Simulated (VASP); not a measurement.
# TiO (P-6m2) in VASP: further runs

Runs on TiO. Level: PBEsol. Tasks: single point.

Everything below comes from runs of VASP 6.6.1. Logs are shortened: lines on timing, memory, paths and dates and some standing lists are left out, and cuts for length are marked.

## Step 1: The cell of the first run

Symmetry: P-6m2, No. 187, hexagonal system. Conventional cell: a = 2.882 Å, b = 2.882 Å, c = 2.905 Å, α = 90.00°, β = 90.00°, γ = 120.00°. Ti (site symmetry -6m2) has 6 O at 2.21 Å and 6 Ti at 2.88 Å within 2.9 Å. O (site symmetry -6m2) has 6 Ti at 2.21 Å and 6 O at 2.88 Å within 2.9 Å.

## Step 2: Single point, PBEsol

Contents of INCAR:

```
ALGO = Normal
EDIFF = 1E-6
ENCUT = 520
GGA = PS
ISIF = 2
ISMEAR = 0
LASPH = T
LCHARG = F
LREAL = F
LWAVE = F
NBANDS = 16
NELM = 60
PREC = Accurate
SIGMA = 0.15
```

Contents of KPOINTS:

```
k-points
0
Gamma
  18 18 16
```

Contents of POSCAR:

```
TiO
1.0
    2.8816000000      0.0000000000      0.0000000000
   -1.4408000000      2.4955388035      0.0000000000
    0.0000000000      0.0000000000      2.9055000000
Ti O
1 1
Direct
    0.6666666667      0.3333333333      0.0000000000
    0.0000000000      0.0000000000      0.5000000000
```

Potentials or basis: VASP PAW PBE potentials, release 64 (Ti_sv, O).

Command:

```sh
$ cat potpaw_PBE.64/Ti_sv/POTCAR potpaw_PBE.64/O/POTCAR > POTCAR
$ mpirun -np 1 vasp_std > vasp.out
```

OUTCAR:

```text
EDIFF = 1E-6
   ENCUT = 520
   GGA = PS
   ISIF = 2
   ISMEAR = 0
   LASPH = T
   LREAL = F
   NELM = 60
   PREC = Accurate

 ion  position               nearest neighbor table
   1  0.667  0.333  0.000-   2 2.21   2 2.21   2 2.21   2 2.21   2 2.21   2 2.21
   2  0.000  0.000  0.500-   1 2.21   1 2.21   1 2.21   1 2.21   1 2.21   1 2.21

  LATTYP: Found a hexagonal cell.
 ALAT       =     2.8816000000
 C/A-ratio  =     1.0082940033

  Lattice vectors:

 A1 = (   2.8816000000,   0.0000000000,   0.0000000000)
 A2 = (  -1.4408000000,   2.4955388035,   0.0000000000)
 A3 = (   0.0000000000,   0.0000000000,   2.9055000000)

Analysis of symmetry for initial positions (statically):
=====================================================================
 Subroutine PRICEL returns:
 Original cell was already a primitive cell.

 Routine SETGRP: Setting up the symmetry group for a
 hexagonal supercell.

 Subroutine GETGRP returns: Found 12 space group operations
 (whereof 12 operations were pure point group operations)
 out of a pool of 24 trial point group operations.

The static configuration has the point symmetry D_3h.

Analysis of symmetry for dynamics (positions and initial velocities):
=====================================================================
 Subroutine PRICEL returns:
 Original cell was already a primitive cell.

 Routine SETGRP: Setting up the symmetry group for a
 hexagonal supercell.

 Subroutine GETGRP returns: Found 12 space group operations
 (whereof 12 operations were pure point group operations)
 out of a pool of 24 trial point group operations.

The dynamic configuration has the point symmetry D_3h.

 Subroutine INISYM returns: Found 12 space group operations
 (whereof 12 operations are pure point group operations),
 and found     1 'primitive' translations

----------------------------------------------------------------------------------------

                                     Primitive cell

  volume of cell :      20.8939

  direct lattice vectors                    reciprocal lattice vectors
     2.881600000  0.000000000  0.000000000     0.347029428  0.200357534  0.000000000
    -1.440800000  2.495538804  0.000000000     0.000000000  0.400715067  0.000000000
     0.000000000  0.000000000  2.905500000     0.000000000  0.000000000  0.344174841

  length of vectors
     2.881600000  2.881600000  2.905500000     0.400715067  0.400715067  0.344174841

  position of ions in fractional coordinates (direct lattice)
     0.666666667  0.333333333  0.000000000
     0.000000000  0.000000000  0.500000000

[... 77 lines left out ...]
   LREAL  =      F    real-space projection
   EDIFFG = 0.1E-04   stopping-criterion for IOM
   NSW    =      0    number of steps for IOM
   IBRION =     -1    ionic relax: 0-MD 1-quasi-New 2-CG
   NFREE  =      0    steps in history (QN), initial steepest desc. (CG)
   ISIF   =      2    stress and relaxation
   ISYM   =      2    0-nonsym 1-usesym 2-fastsym
   POTIM  = 0.5000    time-step for ionic-motion
   TEBEG  =    0.0;   TEEND  =   0.0 temperature during run
   PSTRESS=    0.0 pullay stress
   NELECT =      18.0000    total number of electrons
   NUPDOWN=      -1.0000    fix difference up-down
   EMIN   =  10.00;   EMAX   =-10.00  energy-range for DOS
   EFERMI =   0.00;   METHOD = LEGACY
   ISMEAR =     0;   SIGMA  =   0.15  broadening in eV -4-tet -1-fermi 0-gaus
   EFERMI_NEDOS =   21; number of points for ismear=-14 and -15
   IALGO  =     38    algorithm
   IMIX   =      4    mixing-type and parameters
     AMIX     =   0.40;   BMIX     =  1.00
     AMIX_MAG =   1.60;   BMIX_MAG =  1.00
  volume/ion in A,a.u.               =      10.45        70.50
  Fermi-wavevector in a.u.,A,eV,Ry     =   1.557732  2.943686 33.014925  2.426529
  Thomas-Fermi vector in A             =   2.661339
   LORBIT       =      0    0 simple, 1 ext, 2 COOP (PROOUT), +10 PAW based schemes
   GGA     = PS    functional components
   LHFCALC =     F    Hartree Fock is set to
   AEXX    =    0.0000 exact exchange contribution
   IVDW    =     0    specifies the selected vdW correction
   LEPSILON=     F    determine dielectric tensor
   LRPA    =     F    only Hartree local field effects (RPA)
 non-spin polarized calculation
 Gauss-broadening in eV      SIGMA  =   0.15
  energy-cutoff  :      520.00
  volume of cell :       20.89
 maximum number of plane-waves:       581
 NGX is ok and might be reduce to    24
   NGX = 11   NGY = 11   NGZ = 11

 number of electron      18.0000001 magnetization

 Free energy of the ion-electron system (eV)
  ---------------------------------------------------
  ext. energy  EPLUGINS =         0.00000000
  ---------------------------------------------------
  free energy    TOTEN  =       -18.62940170 eV

  energy without entropy =      -18.62875704  energy(sigma->0) =      -18.62907937

 E-fermi :  10.1739     XC(G=0): -12.6651

 val. band max:       10.0340626046   @ k =   0.0556   0.0000   0.5000
 cond. band min:      10.2068459272   @ k =   0.0000   0.0000   0.5000
 fundamental gap:      0.1727833226
 Fermi energy:        10.1739076023

 k-point     1 :       0.0000    0.0000    0.0000
  band No.  band energies     occupation
      1     -47.4205      2.00000
      2     -23.7455      2.00000
      3     -23.4013      2.00000
      4     -23.4013      2.00000
      5     -11.0766      2.00000
      6       4.9397      2.00000
[... 433 lines left out ...]
      3     -23.6534      2.00000
      4     -23.5875      2.00000
      5      -9.9576      2.00000
      6       1.9308      2.00000
[... 8 lines left out ...]
     15      20.9574      0.00000
     16      24.1974      0.00000

 [... further k-points ...]

------------------------ aborting loop because EDIFF is reached ----------------------------------------

  FORCE on cell =-STRESS in cart. coord.  units (eV):
  Direction    XX          YY          ZZ          XY          YZ          ZX
  --------------------------------------------------------------------------------------
  -------------------------------------------------------------------------------------
  Total       -2.5395572     -2.5395572     -3.1527607      0.0000000      0.0000000      0.0000000
  in kB     -194.7375424   -194.7375424   -241.7590183      0.0000000      0.0000000      0.0000000
  external PRESSURE =    -210.4113677 kB  Pullay stress =       0.0000000 kB

 VOLUME and BASIS-vectors are now :
 -----------------------------------------------------------------------------
  energy-cutoff  :      520.00
  volume of cell :       20.89
      direct lattice vectors                 reciprocal lattice vectors
     2.881600000  0.000000000  0.000000000     0.347029428  0.200357534  0.000000000
    -1.440800000  2.495538804  0.000000000     0.000000000  0.400715067  0.000000000
     0.000000000  0.000000000  2.905500000     0.000000000  0.000000000  0.344174841

 POSITION                                       TOTAL-FORCE (eV/Angst)
 -----------------------------------------------------------------------------------
      1.44080      0.83185      0.00000        -0.000000      0.000000      0.000000
      0.00000      0.00000      1.45275         0.000000     -0.000000      0.000000
 -----------------------------------------------------------------------------------
    total drift:                               -0.000000      0.000000      0.000000

  FREE ENERGIE OF THE ION-ELECTRON SYSTEM (eV)
  ---------------------------------------------------
  free  energy   TOTEN  =       -18.6294017034 eV

  energy  without entropy=      -18.6287570425  energy(sigma->0) =      -18.62907937
```

OSZICAR:

```text
N       E                     dE             d eps       ncg     rms          rms(c)
DAV:   1     0.160919066403E+03    0.16092E+03   -0.97010E+03 10656   0.140E+03
DAV:   2    -0.857089211633E+01   -0.16949E+03   -0.16179E+03 11432   0.372E+02
DAV:   3    -0.212837798205E+02   -0.12713E+02   -0.12634E+02 18744   0.957E+01
DAV:   4    -0.215272590677E+02   -0.24348E+00   -0.24340E+00 11632   0.118E+01
DAV:   5    -0.215316450012E+02   -0.43859E-02   -0.43859E-02 13784   0.136E+00    0.134E+01
DAV:   6    -0.188764411684E+02    0.26552E+01   -0.10414E+01 15096   0.416E+01    0.529E+00
DAV:   7    -0.186555246636E+02    0.22092E+00   -0.71899E-01 13480   0.104E+01    0.313E+00
DAV:   8    -0.186365176518E+02    0.19007E-01   -0.25408E-01 13744   0.554E+00    0.768E-01
DAV:   9    -0.186297759016E+02    0.67418E-02   -0.59020E-02 11280   0.320E+00    0.579E-01
DAV:  10    -0.186295634423E+02    0.21246E-03   -0.50079E-03 14704   0.902E-01    0.109E-01
DAV:  11    -0.186294056210E+02    0.15782E-03   -0.66941E-04 12480   0.312E-01    0.382E-02
DAV:  12    -0.186294037863E+02    0.18346E-05   -0.35577E-05 12464   0.610E-02    0.167E-02
DAV:  13    -0.186294013217E+02    0.24646E-05   -0.53644E-06 12048   0.201E-02    0.553E-03
DAV:  14    -0.186294017034E+02   -0.38164E-06   -0.58660E-07  7504   0.963E-03
   1 F= -.18629402E+02 E0= -.18629079E+02  d E =-.644661E-03
```

Run time: 38 s. Hardware: 1 thread of Intel Xeon 6975P-C (Granite Rapids), shared host; peak memory 0.22 GiB.

Results:

| Item | Value |
| --- | --- |
| Free energy | -18.6294 eV |
| Pressure | -21.0 GPa |
| Band gap on the k mesh | zero (band 9 reaches 10.28 eV, above the bottom of band 10 at 10.21 eV) |

Caveat: the PAW data sets were made with another functional, which shifts forces and pressure a little; semilocal functionals often make such compounds metallic where correlation or magnetic order opens a gap, which also shifts bond lengths.

## Step 3: Single point, PBEsol

This run uses another cell than the first one, of 10.54 Å³/atom, 1.009 times its volume.

Contents of INCAR:

```
SYSTEM = TiO
PREC = Accurate
ENCUT = 520
EDIFF = 1E-7
ISMEAR = 0
SIGMA = 0.15
LREAL = .False.
LASPH = .True.
NELM = 100
ALGO = Normal
ISIF = 2
LWAVE = .False.
LCHARG = .False.
GGA = PS
NBANDS = 16
```

Contents of KPOINTS:

```
regular mesh
0
Gamma
  18 18 16
  0 0 0
```

Contents of POSCAR:

```
TiO
1.0
    2.7885979981      0.0000000000      0.0000000000
   -1.3942989991      2.4149967073      0.0000000000
    0.0000000000      0.0000000000      3.1290000000
Ti O
1 1
Direct
    0.6666666667      0.3333333333      0.0000000000
    0.0000000000      0.0000000000      0.5000000000
```

Potentials or basis: VASP PAW PBE potentials, release 64 (Ti_sv, O).

Command:

```sh
$ cat potpaw_PBE.64/Ti_sv/POTCAR potpaw_PBE.64/O/POTCAR > POTCAR
$ mpirun -np 1 vasp_std > vasp.out
```

OUTCAR:

```text
SYSTEM = TiO
   PREC = Accurate
   ENCUT = 520
   EDIFF = 1E-7
   ISMEAR = 0
   LREAL = .False.
   LASPH = .True.
   NELM = 100
   ISIF = 2
   GGA = PS

 ion  position               nearest neighbor table
   1  0.667  0.333  0.000-   2 2.24   2 2.24   2 2.24   2 2.24   2 2.24   2 2.24
   2  0.000  0.000  0.500-   1 2.24   1 2.24   1 2.24   1 2.24   1 2.24   1 2.24

  LATTYP: Found a hexagonal cell.
 ALAT       =     2.7885979981
 C/A-ratio  =     1.1220692269

  Lattice vectors:

[... 645 lines left out ...]

  FORCE on cell =-STRESS in cart. coord.  units (eV):
  Direction    XX          YY          ZZ          XY          YZ          ZX
  --------------------------------------------------------------------------------------
  -------------------------------------------------------------------------------------
  Total       -1.0806012     -1.0806012     -6.7752122      0.0000000      0.0000000      0.0000000
  in kB      -82.1614321    -82.1614321   -515.1402276      0.0000000      0.0000000      0.0000000
  external PRESSURE =    -226.4876973 kB  Pullay stress =       0.0000000 kB

 VOLUME and BASIS-vectors are now :
 -----------------------------------------------------------------------------
  energy-cutoff  :      520.00
  volume of cell :       21.07
      direct lattice vectors                 reciprocal lattice vectors
     2.788597998  0.000000000  0.000000000     0.358603141  0.207039620  0.000000000
    -1.394298999  2.414996707  0.000000000     0.000000000  0.414079240  0.000000000
     0.000000000  0.000000000  3.129000000     0.000000000  0.000000000  0.319590924

 POSITION                                       TOTAL-FORCE (eV/Angst)
 -----------------------------------------------------------------------------------
      1.39430      0.80500      0.00000         0.000000      0.000000      0.000000
      0.00000      0.00000      1.56450        -0.000000      0.000000      0.000000
 -----------------------------------------------------------------------------------
    total drift:                               -0.000000      0.000000      0.000000

  FREE ENERGIE OF THE ION-ELECTRON SYSTEM (eV)
  ---------------------------------------------------
  free  energy   TOTEN  =       -18.3830005076 eV

  energy  without entropy=      -18.3824246330  energy(sigma->0) =      -18.38271257
```

OSZICAR:

```text
N       E                     dE             d eps       ncg     rms          rms(c)
DAV:   1     0.162288826997E+03    0.16229E+03   -0.97261E+03 10664   0.141E+03
DAV:   2    -0.812363332128E+01   -0.17041E+03   -0.16259E+03 11472   0.373E+02
DAV:   3    -0.210985725133E+02   -0.12975E+02   -0.12894E+02 18752   0.963E+01
DAV:   4    -0.213573398961E+02   -0.25877E+00   -0.25866E+00 11688   0.118E+01
DAV:   5    -0.213618575142E+02   -0.45176E-02   -0.45176E-02 13808   0.135E+00    0.132E+01
DAV:   6    -0.186523613522E+02    0.27095E+01   -0.98488E+00 15712   0.406E+01    0.533E+00
DAV:   7    -0.184167209122E+02    0.23564E+00   -0.83653E-01 13136   0.109E+01    0.297E+00
DAV:   8    -0.183938016676E+02    0.22919E-01   -0.31069E-01 13664   0.642E+00    0.930E-01
DAV:   9    -0.183830572356E+02    0.10744E-01   -0.65565E-02 12000   0.352E+00    0.477E-01
DAV:  10    -0.183832720161E+02   -0.21478E-03   -0.47951E-03 14032   0.881E-01    0.124E-01
DAV:  11    -0.183829988978E+02    0.27312E-03   -0.79697E-04 13104   0.341E-01    0.374E-02
DAV:  12    -0.183830023732E+02   -0.34754E-05   -0.48751E-05 12152   0.694E-02    0.144E-02
DAV:  13    -0.183830001034E+02    0.22698E-05   -0.46158E-06 13392   0.173E-02    0.490E-03
DAV:  14    -0.183830004930E+02   -0.38955E-06   -0.62867E-07 11936   0.920E-03    0.188E-03
DAV:  15    -0.183830005076E+02   -0.14583E-07   -0.19377E-07 10496   0.596E-03
   1 F= -.18383001E+02 E0= -.18382713E+02  d E =-.575875E-03
```

It took 38 s on 1 thread of Intel Xeon 6975P-C (Granite Rapids), shared host; peak memory 0.22 GiB.

What came out:

* Free energy: -18.3830 eV
* Pressure: -22.6 GPa

Stress tensor (GPa, compression positive):
```
 -8.22   0.00   0.00
  0.00  -8.22   0.00
  0.00   0.00 -51.51
```

Levels at points of the mesh, in eV from the Fermi level:
```tsv
k point	band 6	band 7	band 8	band 9	band 10	band 11	band 12	band 13
(0.00, 0.00, 0.00)	-5.19	-4.07	-4.07	-2.87	1.32	1.32	1.99	2.07
(0.50, 0.00, 0.00)	-7.88	-6.08	-4.11	-2.17	1.52	2.38	2.39	3.14
(0.00, 0.00, 0.50)	-8.35	-3.80	-3.80	-0.15	0.16	0.16	2.23	2.23
(0.50, 0.00, 0.50)	-7.04	-6.86	-5.08	-1.02	1.48	2.51	3.11	3.27
```

Caveat: the PAW data sets were made with another functional, which shifts forces and pressure a little; semilocal functionals often make such compounds metallic where correlation or magnetic order opens a gap, which also shifts bond lengths.

[end of part 1 of 2]
